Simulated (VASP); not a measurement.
Crystal: ScRu3.

```
Ru Sc
1.0
    -1.94926    1.94926    4.02229
     1.94926   -1.94926    4.02229
     1.94926    1.94926   -4.02229
Ru Sc
3 1
Direct
  0.50000 0.50000 0.00000
  0.25000 0.75000 0.50000
  0.75000 0.25000 0.50000
  0.00000 0.00000 0.00000
```

- Program: VASP 6.6.1
- Task: relaxation of cell and atoms
- Functional: PBEsol
- Potentials or basis: VASP PAW PBE potentials, release 64 (Ru_pv, Sc_sv)
- Cutoff: 600 eV
- k mesh: 7 × 7 × 7
- Occupations: fermi-dirac, width 0.05 eV
- Spin: no spin polarisation
- Hubbard terms: Ru d U = 2.0 eV, Sc d U = 2.0 eV

At the start: pressure -7.9 GPa; volume 15.28 Å³/atom.

Where does the relaxation end?

Over 10 steps the energy falls by 16.2 meV/atom and the volume is 14.71 Å³/atom (-3.7 %); space group I4/mmm (No. 139, to 0.1 Å) before and after.

Step by step:
| step | energy change (eV) | largest force (eV/Å) | pressure (GPa) | volume (Å³) |
| --- | --- | --- | --- | --- |
| 1 | 0.0000 | 0.0000 | -7.89 | 61.13 |
| 2 | 0.1657 | 0.0000 | 19.03 | 54.71 |
| 3 | -0.0609 | 0.0000 | -0.10 | 58.84 |
| 4 | -0.0609 | 0.0000 | 0.09 | 58.79 |
| 5 | -0.0609 | 0.0000 | 0.27 | 58.75 |
| 6 | -0.0633 | 0.0000 | 0.25 | 58.76 |
| 7 | -0.0646 | 0.0000 | 0.25 | 58.78 |
| 8 | -0.0646 | 0.0000 | 0.26 | 58.78 |
| 9 | -0.0644 | 0.0000 | -0.57 | 59.00 |
| 10 | -0.0647 | 0.0000 | -0.01 | 58.84 |

Final structure:
```yaml
crystal:
  lattice:
    - [-1.91161, 1.91161, 4.02580]
    - [1.91161, -1.91161, 4.02580]
    - [1.91161, 1.91161, -4.02580]
  atoms:
    - { symbol: Ru, position: [0.50000, 0.50000, 0.00000] }
    - { symbol: Ru, position: [0.25000, 0.75000, 0.50000] }
    - { symbol: Ru, position: [0.75000, 0.25000, 0.50000] }
    - { symbol: Sc, position: [0.00000, 0.00000, 0.00000] }
```

Caveat: the PAW data sets were made with another functional, which shifts forces and pressure a little; U without spin polarisation on a metal has little footing; the U is typed as a test and isn't derived for this compound.

Time and hardware: the PBEsol+U cell relaxation behind this (4 atoms in its input) took 6.6 min of wall time on one MPI rank of Intel Xeon 6975P-C (Granite Rapids). Command: `mpirun -np 1 vasp_std > vasp.out`. The host was shared, so the time is rough.
